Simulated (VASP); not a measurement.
# PbSe (F-43m) in VASP: a series of runs

Aim: see how the results for PbSe move with the level of theory and the settings. Levels: PBE0, r2SCANh, HF, HSE06. Tasks: single point.

Program: VASP 6.6.1. These are calculated values, not measurements. Logs are shortened: lines on timing, memory, paths and dates and some standing lists are left out, and cuts for length are marked.

**1. The cell of the first run**

The structure is cubic, space group F-43m (No. 216). The conventional cell has a = 6.846 Å, b = 6.846 Å, c = 6.846 Å, α = 90.00°, β = 90.00°, γ = 90.00°. Pb (site symmetry -43m) has 4 Se at 2.96 Å within 3.9 Å. Within 3.9 Å of Se (site symmetry -43m) lie 4 Pb at 2.96 Å.

**2. Single point, PBE0**

Contents of POSCAR:

```
PbSe
1.0
    0.0000000000      3.4232041378      3.4232041378
    3.4232041378      0.0000000000      3.4232041378
    3.4232041378      3.4232041378      0.0000000000
Pb Se
1 1
Direct
    0.0000000000      0.0000000000      0.0000000000
    0.2500000000      0.2500000000      0.2500000000
```

Contents of INCAR.step1:

```
PREC = Accurate ; ENCUT = 520
EDIFF = 1E-5 ; ISMEAR = 0
SIGMA = 0.01 ; LREAL = F
LASPH = T ; NELM = 100
ALGO = Normal ; ISIF = 2
LWAVE = T ; LCHARG = F
NBANDS = 17 ; GGA = PE
```

Contents of INCAR.step2:

```
PREC = Accurate ; ENCUT = 520
EDIFF = 1E-7 ; ISMEAR = 0
SIGMA = 0.01 ; LREAL = F
LASPH = T ; NELM = 100
ALGO = Normal ; ISIF = 2
LWAVE = F ; LCHARG = F
GGA = PE ; LHFCALC = T
AEXX = 0.25 ; PRECFOCK = Normal
NBANDS = 17 ; ISTART = 1
```

Contents of KPOINTS:

```
regular mesh
0
Gamma
  4 4 4
```

Potentials or basis: VASP PAW PBE potentials, release 64 (Pb_d, Se).

Run with:

```bash
$ cat potpaw_PBE.64/Pb_d/POTCAR potpaw_PBE.64/Se/POTCAR > POTCAR
$ cp INCAR.step1 INCAR
$ mpirun -np 1 vasp_std > vasp.out
$ cp INCAR.step2 INCAR
$ mpirun -np 1 vasp_std > vasp.out
```

OUTCAR:

```text
PREC = Accurate
   ENCUT = 520
   EDIFF = 1E-7
   ISMEAR = 0
   LREAL = F
   LASPH = T
   NELM = 100
   ISIF = 2
   GGA = PE
   LHFCALC = T
   AEXX = 0.25
   PRECFOCK = Normal
   ISTART = 1

 ion  position               nearest neighbor table
   1  0.000  0.000  0.000-   2 2.96   2 2.96   2 2.96   2 2.96
   2  0.250  0.250  0.250-   1 2.96   1 2.96   1 2.96   1 2.96

  LATTYP: Found a face centered cubic cell.
 ALAT       =     6.8464082756

  Lattice vectors:

 A1 = (   0.0000000000,   3.4232041378,   3.4232041378)
 A2 = (   3.4232041378,   0.0000000000,   3.4232041378)
 A3 = (   3.4232041378,   3.4232041378,   0.0000000000)

Analysis of symmetry for initial positions (statically):
=====================================================================
 Subroutine PRICEL returns:
 Original cell was already a primitive cell.

 Routine SETGRP: Setting up the symmetry group for a
 face centered cubic supercell.

 Subroutine GETGRP returns: Found 24 space group operations
 (whereof 24 operations were pure point group operations)
 out of a pool of 48 trial point group operations.

The static configuration has the point symmetry T_d .

Analysis of symmetry for dynamics (positions and initial velocities):
=====================================================================
 Subroutine PRICEL returns:
 Original cell was already a primitive cell.

 Routine SETGRP: Setting up the symmetry group for a
 face centered cubic supercell.

 Subroutine GETGRP returns: Found 24 space group operations
 (whereof 24 operations were pure point group operations)
 out of a pool of 48 trial point group operations.

The dynamic configuration has the point symmetry T_d .

 Subroutine INISYM returns: Found 24 space group operations
 (whereof 24 operations are pure point group operations),
 and found     1 'primitive' translations

----------------------------------------------------------------------------------------

                                     Primitive cell

  volume of cell :      80.2284

  direct lattice vectors                    reciprocal lattice vectors
     0.000000000  3.423204138  3.423204138    -0.146061988  0.146061988  0.146061988
     3.423204138  0.000000000  3.423204138     0.146061988 -0.146061988  0.146061988
     3.423204138  3.423204138  0.000000000     0.146061988  0.146061988 -0.146061988

  length of vectors
     4.841141718  4.841141718  4.841141718     0.252986783  0.252986783  0.252986783

  position of ions in fractional coordinates (direct lattice)
     0.000000000  0.000000000  0.000000000
     0.250000000  0.250000000  0.250000000

  ion indices of the primitive-cell ions
   primitive index   ion index
                 1           1
                 2           2

----------------------------------------------------------------------------------------

 KPOINTS: regular mesh

Automatic generation of k-mesh.
 Grid dimensions read from file:
 generate k-points for:    4    4    4

 Generating k-lattice:

  Cartesian coordinates                     Fractional coordinates (reciprocal lattice)
    -0.036515497  0.036515497  0.036515497     0.250000000  0.000000000  0.000000000
     0.036515497 -0.036515497  0.036515497     0.000000000  0.250000000  0.000000000
     0.036515497  0.036515497 -0.036515497     0.000000000  0.000000000  0.250000000

  Length of vectors
     0.063246696  0.063246696  0.063246696

  Shift w.r.t. Gamma in fractional coordinates (k-lattice)
     0.000000000  0.000000000  0.000000000

 Subroutine IBZKPT returns following result:
 ===========================================

 Found      8 irreducible k-points:

 Following reciprocal coordinates:
            Coordinates               Weight
  0.000000  0.000000  0.000000      1.000000
  0.250000  0.000000  0.000000      8.000000
  0.500000  0.000000  0.000000      4.000000
  0.250000  0.250000  0.000000      6.000000
  0.500000  0.250000  0.000000     24.000000
 -0.250000  0.250000  0.000000     12.000000
  0.500000  0.500000  0.000000      3.000000
 -0.250000  0.500000  0.250000      6.000000
   k-points           NKPTS =      8   k-points in BZ     NKDIM =     64   number of bands    NBANDS=     17
   number of dos      NEDOS =    301   number of ions     NIONS =      2
   total plane-waves  NPLWV =  46656
   dimension x,y,z NGX =    36 NGY =   36 NGZ =   36
   dimension x,y,z NGXF=    72 NGYF=   72 NGZF=   72
   ions per type =               1   1
   NGX,Y,Z   is equivalent  to a cutoff of  12.36, 12.36, 12.36 a.u.
   NGXF,Y,Z  is equivalent  to a cutoff of  24.72, 24.72, 24.72 a.u.
 SYSTEM =  unknown system
   PREC   = accura    normal or accurate (medium, high low for compatibility)
   ISTART =      1    job   : 0-new  1-cont  2-samecut
   ICHARG =      0    charge: 1-file 2-atom 10-const
   ISPIN  =      1    spin polarized calculation?
   LNONCOLLINEAR =      F non collinear calculations
   LSORBIT =      F    spin-orbit coupling
   LASPH  =      T    aspherical Exc in radial PAW
   ENCUT  =  520.0 eV  38.22 Ry    6.18 a.u.   9.00  9.00  9.00*2*pi/ulx,y,z
   NELM   =    100;   NELMIN=  2; NELMDL=  0     # of ELM steps
   EDIFF  = 0.1E-06   stopping-criterion for ELM
   LREAL  =      F    real-space projection
   EDIFFG = 0.1E-05   stopping-criterion for IOM
   NSW    =      0    number of steps for IOM
   IBRION =     -1    ionic relax: 0-MD 1-quasi-New 2-CG
   NFREE  =      0    steps in history (QN), initial steepest desc. (CG)
   ISIF   =      2    stress and relaxation
   ISYM   =      3    0-nonsym 1-usesym 2-fastsym
   POTIM  = 0.5000    time-step for ionic-motion
   TEBEG  =    0.0;   TEEND  =   0.0 temperature during run
   PSTRESS=    0.0 pullay stress
   NELECT =      20.0000    total number of electrons
   NUPDOWN=      -1.0000    fix difference up-down
   EMIN   =  10.00;   EMAX   =-10.00  energy-range for DOS
   EFERMI =   0.00;   METHOD = LEGACY
   ISMEAR =     0;   SIGMA  =   0.01  broadening in eV -4-tet -1-fermi 0-gaus
   EFERMI_NEDOS =   21; number of points for ismear=-14 and -15
   IALGO  =     38    algorithm
   IMIX   =      1    mixing-type and parameters
     AMIX     =   0.40;   BMIX     =  1.00
     AMIX_MAG =   1.60;   BMIX_MAG =  1.00
  volume/ion in A,a.u.               =      40.11       270.70
  Fermi-wavevector in a.u.,A,eV,Ry     =   1.030328  1.947037 14.443606  1.061575
  Thomas-Fermi vector in A             =   2.164420
   LORBIT       =      0    0 simple, 1 ext, 2 COOP (PROOUT), +10 PAW based schemes
   GGA     = PE    functional components
   LHFCALC =     T    Hartree Fock is set to
   PRECFOCK=normal    Normal, Fast or Accurate (Low or Medium for compatibility)
   ENCUT4O =  -1.0   cutoff for four orbital integrals eV
   NKREDX  =     1    reduce k-point grid by
   NKREDY  =     1    reduce k-point grid by
   NKREDZ  =     1    reduce k-point grid by
   AEXX    =    0.2500 exact exchange contribution
   HFSCREEN=    0.0000 screening length (either q_TF or 0.3 A-1)
   HFSCREENC=   0.0000 screening length for correlation (either q_TF or 0.3 A-1)
   ENCUTFOCK=  -1.0 apply spherical cutoff to Coloumb kernel
   IVDW    =     0    specifies the selected vdW correction
   LEPSILON=     F    determine dielectric tensor
   LRPA    =     F    only Hartree local field effects (RPA)
 non-spin polarized calculation
 Gauss-broadening in eV      SIGMA  =   0.01
  energy-cutoff  :      520.00
  volume of cell :       80.23
 maximum number of plane-waves:      2200
  NGX = 28; NGY = 28; NGZ = 28

 number of electron      20.0000005 magnetization

 Free energy of the ion-electron system (eV)
  ---------------------------------------------------
  ext. energy  EPLUGINS =         0.00000000
  ---------------------------------------------------
  free energy    TOTEN  =       -10.33429472 eV

  energy without entropy =      -10.33429472  energy(sigma->0) =      -10.33429472

 E-fermi :   1.7464     XC(G=0):  -6.1254

 val. band max:        1.7001310924   @ k =  -0.2500   0.5000   0.2500
 cond. band min:       3.4309675270   @ k =   0.5000   0.5000   0.0000
 fundamental gap:      1.7308364346
 Fermi energy:         1.7464393322

 k-point     1 :       0.0000    0.0000    0.0000
  band No.  band energies     occupation
      1     -16.9563      2.00000
      2     -16.9563      2.00000
      3     -16.9563      2.00000
      4     -16.9177      2.00000
      5     -16.9177      2.00000
      6     -12.5050      2.00000
[... 9 lines left out ...]
     16      11.3850      0.00000
     17      12.1220      0.00000

 k-point     2 :       0.2500    0.0000    0.0000
  band No.  band energies     occupation
      1     -16.9694      2.00000
      2     -16.9514      2.00000
      3     -16.9514      2.00000
      4     -16.9174      2.00000
      5     -16.9174      2.00000
      6     -12.2086      2.00000
[... 9 lines left out ...]
     16      10.4882      0.00000
     17      11.5842      0.00000

 k-point     3 :       0.5000    0.0000    0.0000
  band No.  band energies     occupation
      1     -16.9824      2.00000
      2     -16.9475      2.00000
      3     -16.9475      2.00000
      4     -16.9160      2.00000
      5     -16.9160      2.00000
      6     -11.8467      2.00000
[... 9 lines left out ...]
     16      11.5519      0.00000
     17      11.5519      0.00000

 k-point     4 :       0.2500    0.2500    0.0000
  band No.  band energies     occupation
      1     -16.9798      2.00000
      2     -16.9458      2.00000
      3     -16.9458      2.00000
      4     -16.9212      2.00000
      5     -16.9149      2.00000
      6     -12.1046      2.00000
[... 9 lines left out ...]
     16      11.9717      0.00000
     17      13.6410      0.00000

 k-point     5 :       0.5000    0.2500    0.0000
  band No.  band energies     occupation
      1     -16.9907      2.00000
      2     -16.9426      2.00000
      3     -16.9409      2.00000
      4     -16.9208      2.00000
      5     -16.9145      2.00000
      6     -11.7273      2.00000
[... 9 lines left out ...]
     16      11.9362      0.00000
     17      12.5769      0.00000

 k-point     6 :      -0.2500    0.2500    0.0000
  band No.  band energies     occupation
      1     -16.9831      2.00000
      2     -16.9456      2.00000
      3     -16.9456      2.00000
      4     -16.9179      2.00000
      5     -16.9169      2.00000
      6     -11.8584      2.00000
[... 9 lines left out ...]
     16      11.3093      0.00000
     17      12.5952      0.00000

 k-point     7 :       0.5000    0.5000    0.0000
  band No.  band energies     occupation
      1     -17.0020      2.00000
      2     -16.9352      2.00000
      3     -16.9352      2.00000
      4     -16.9253      2.00000
      5     -16.9122      2.00000
      6     -11.5915      2.00000
[... 9 lines left out ...]
     16      13.0118      0.00000
     17      13.1306      0.00000

 k-point     8 :      -0.2500    0.5000    0.2500
  band No.  band energies     occupation
      1     -16.9944      2.00000
      2     -16.9433      2.00000
      3     -16.9360      2.00000
      4     -16.9211      2.00000
      5     -16.9153      2.00000
      6     -11.5861      2.00000
[... 9 lines left out ...]
     16      12.4134      0.00000
     17      12.5717      0.00000

------------------------ aborting loop because EDIFF is reached ----------------------------------------

  FORCE on cell =-STRESS in cart. coord.  units (eV):
  Direction    XX          YY          ZZ          XY          YZ          ZX
  --------------------------------------------------------------------------------------
  -------------------------------------------------------------------------------------
  Total       -0.0195717     -0.0195717     -0.0195717      0.0000000      0.0000000      0.0000000
  in kB       -0.3908499     -0.3908499     -0.3908499      0.0000000      0.0000000      0.0000000
  external PRESSURE =      -0.3908499 kB  Pullay stress =       0.0000000 kB

 VOLUME and BASIS-vectors are now :
 -----------------------------------------------------------------------------
  energy-cutoff  :      520.00
  volume of cell :       80.23
      direct lattice vectors                 reciprocal lattice vectors
     0.000000000  3.423204138  3.423204138    -0.146061988  0.146061988  0.146061988
     3.423204138  0.000000000  3.423204138     0.146061988 -0.146061988  0.146061988
     3.423204138  3.423204138  0.000000000     0.146061988  0.146061988 -0.146061988

 POSITION                                       TOTAL-FORCE (eV/Angst)
 -----------------------------------------------------------------------------------
      0.00000      0.00000      0.00000        -0.000000     -0.000000     -0.000000
      1.71160      1.71160      1.71160         0.000000      0.000000      0.000000
 -----------------------------------------------------------------------------------
    total drift:                               -0.000001      0.000000     -0.000000

  FREE ENERGIE OF THE ION-ELECTRON SYSTEM (eV)
  ---------------------------------------------------
  free  energy   TOTEN  =       -10.3342947213 eV

  energy  without entropy=      -10.3342947213  energy(sigma->0) =      -10.33429472
```

It took 20 min on 1 thread of Intel Xeon Platinum 8259CL at 2.50GHz (Skylake/Cascade Lake), shared host; peak memory 0.22 GiB.

Results:

| Item | Value |
| --- | --- |
| Free energy | -10.3343 eV |
| Pressure | 0.0 GPa |
| Band gap on the k mesh | 1.73 eV (least direct gap 2.34 eV) |

Levels at points of the mesh, in eV from the valence-band top:
| k point | band 6 | band 7 | band 8 | band 9 | band 10 | band 11 | band 12 | band 13 | band 14 | band 15 |
| --- | --- | --- | --- | --- | --- | --- | --- | --- | --- | --- |
| (0.00, 0.00, 0.00) | -14.21 | -6.83 | -1.94 | -1.94 | -1.94 | 3.34 | 3.34 | 3.34 | 5.93 | 9.68 |
| (0.50, 0.00, 0.00) | -13.55 | -8.62 | -2.52 | -2.52 | -2.20 | 4.15 | 4.15 | 4.99 | 7.79 | 9.34 |
| (0.50, 0.50, 0.00) | -13.29 | -9.01 | -3.29 | -3.29 | -0.60 | 1.73 | 6.36 | 6.36 | 7.24 | 9.37 |

Caveat: the structure was generated, so it needn't be the stable form of PbSe; the PAW data sets were made with another functional, which shifts forces and pressure a little; spin-orbit coupling is left out, which moves the levels of the heavy elements. A k mesh can miss the band edges.

(Continued in part 2 of 2.)
